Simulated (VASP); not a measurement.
A run of VASP 6.6.1 is set up as follows.

The input INCAR:

```
PREC = Accurate
ENCUT = 500
EDIFF = 1E-6
ISMEAR = 0
SIGMA = 0.01
LREAL = False
LASPH = True
NELM = 120
ALGO = Normal
ISIF = 2
LWAVE = False
LCHARG = False
GGA = PS
NBANDS = 20
GGA_COMPAT = False
```

KPOINTS

```
Automatic mesh
0
Gamma
  6 6 4
```

Contents of POSCAR:

```
CdI2
1.0
    4.1361963501      0.0000000000      0.0000000000
   -2.0680981751      3.5820511142      0.0000000000
    0.0000000000      0.0000000000      7.0597244101
Cd I
1 2
Direct
    0.0000000000      0.0000000000      0.0000000000
    0.3333333333      0.6666666667      0.2442538740
    0.6666666667      0.3333333333      0.7557461260
```

Potentials or basis: VASP PAW PBE potentials, release 64 (Cd, I).

The run is started by

```console
$ cat potpaw_PBE.64/Cd/POTCAR potpaw_PBE.64/I/POTCAR > POTCAR
$ mpirun -np 1 vasp_std > vasp.out
```

(1) Predict the pressure.

(2) Predict the largest force.

(3) Estimate the band gap on the k mesh.

Results:

(1) 1.3 GPa.

(2) 0.126 eV/Å.

(3) 2.22 eV (least direct gap 2.61 eV).

Caveat: the cell differs from its parent crystal (in-plane strain -0.02); the PAW data sets were made with another functional, which shifts forces and pressure a little; spin-orbit coupling is left out, which moves the levels of the heavy elements; this functional lacks dispersion, which binds layers or chains, so the pressure and a relaxed spacing across them are unreliable.

Cost: the PBEsol single point behind this (3 atoms in its input) took 71 s on one MPI rank of Intel Xeon 8259CL. The host was shared with other jobs, which can slow a run.
